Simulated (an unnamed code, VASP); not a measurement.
**MgSe in VASP and in the unnamed code**

```
CELL_PARAMETERS angstrom
0.00000 2.72550 2.72550
2.72550 0.00000 2.72550
2.72550 2.72550 0.00000
ATOMIC_POSITIONS crystal
Mg 0.00000 0.00000 0.00000
Se 0.47936 0.47936 0.52064
```

Change from the starting cell: all Se atoms moved +0.113 Å, as atom 2 towards its neighbour atom 1 (Mg) at 2.725 Å.

Alike in both runs: task single point; functional r2SCAN; k mesh 8 × 8 × 8; occupations gaussian, width 0.05 eV; no spin polarisation.

```csv
,VASP,unnamed code
version,VASP 6.6.1,unnamed code
potentials or method,"VASP PAW PBE potentials, release 64 (Mg, Se), cutoff 660 eV","scalar-relativistic, plane waves, PAW"
valence electrons in the cell,8,26
```

|  | VASP | unnamed code | unnamed code less VASP |
| --- | --- | --- | --- |
| gap on the k mesh at the Fermi level (eV) | 2.47 | 2.50 | +0.036 |
| least direct gap on the mesh (eV) | 3.49 | 3.52 | +0.027 |
| pressure (GPa) | 0.8 | 1.1 | +0.29 |
| traceless stress, the component that is largest in VASP (GPa) | 0.87 | 0.86 | -0.002 |
| rms of the force components (eV/Å) | 0.169 | 0.171 | +0.0020 |

VASP's potentials were made for PBE, not for r2SCAN. Atom by atom the forces differ by 0.002 eV/Å (rms over components). With one functional, cell and mesh, what is left measures potentials, basis and numerics. VASP's potentials hold 8 valence electrons a cell and the unnamed code's 26, so a difference there can come from the potentials and not from the codes.

Time and hardware:

|  | VASP | unnamed code |
| --- | --- | --- |
| wall time | not given | 6.7 s |
| run on | 1 core | 1 thread |
| processor | Intel Xeon Platinum 8559C (Emerald Rapids) | Arm Neoverse V2 |
| launch command | `mpirun -np 1 vasp_std > vasp.out` | `dft run input.yaml --threads 1 --pin off --max-ram 2560MiB --backend cpu --events-out ev --progress --plain --runs-dir out` |

Each run was timed once on a shared host, so it is rough. A run may also have computed things that aren't shown. The unnamed code was a development build.
